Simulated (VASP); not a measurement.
Write the native input for VASP 6.6.1 that does the following.

```
Task                   : single point
Functional             : PBE
Potentials or basis    : VASP PAW PBE potentials, release 64 (Al, In_d, As)
Cutoff                 : 520 eV
k mesh                 : 4 × 4 × 4
Occupations            : gaussian, width 0.1 eV
Spin                   : no spin polarisation
Dipole correction      : no
Further INCAR settings : ALGO = Normal; EDIFF = 1e-06; NBANDS = 31
```

The structure of Al3InAs4 lies in POSCAR:

```
Al3InAs4
1.0
    4.1450019196      0.0000000000      0.0000000000
    0.0000000000      4.1262785283      5.8093116831
    0.0000000000     -4.1262785283      5.8093116831
Al In As
3 1 4
Direct
    0.0000000000     -0.0001375408     -0.0001375408
    0.5000000000      0.5004470001     -0.0010939154
    0.5000000000     -0.0010939154      0.5004470001
    0.0000000000      0.5004060438      0.5004060438
    0.0000000000      0.8913659372      0.3700693714
    0.5000000000      0.3636350670      0.3636350670
    0.0000000000      0.3700693714      0.8913659372
    0.5000000000      0.8753080367      0.8753080367
```

The input as run:

INCAR

```
PREC = Accurate
ENCUT = 520
EDIFF = 1E-6
ISMEAR = 0
SIGMA = 0.1
LREAL = False
LASPH = True
NELM = 100
ALGO = Normal
ISIF = 2
LWAVE = False
LCHARG = True
GGA = PE
LELF = True
LVHAR = True
NBANDS = 31
```

KPOINTS

```
Automatic mesh
0
Gamma
  4 4 4
```

Potentials or basis: VASP PAW PBE potentials, release 64 (Al, In_d, As).

Run with:

```console
$ cat potpaw_PBE.64/Al/POTCAR potpaw_PBE.64/In_d/POTCAR potpaw_PBE.64/As/POTCAR > POTCAR
$ mpirun -np 1 vasp_std > vasp.out
```

It gave:

The pressure is 0.2 GPa and the largest force is 0.006 eV/Å. The band gap on the k mesh is 1.01 eV.

Caveat: spin-orbit coupling is left out, which moves the levels of the heavy elements.

It took 79 s on 1 thread of Intel(R) Xeon(R) 6975P-C (Granite Rapids), with other jobs on the host, peak memory 0.35 GiB.
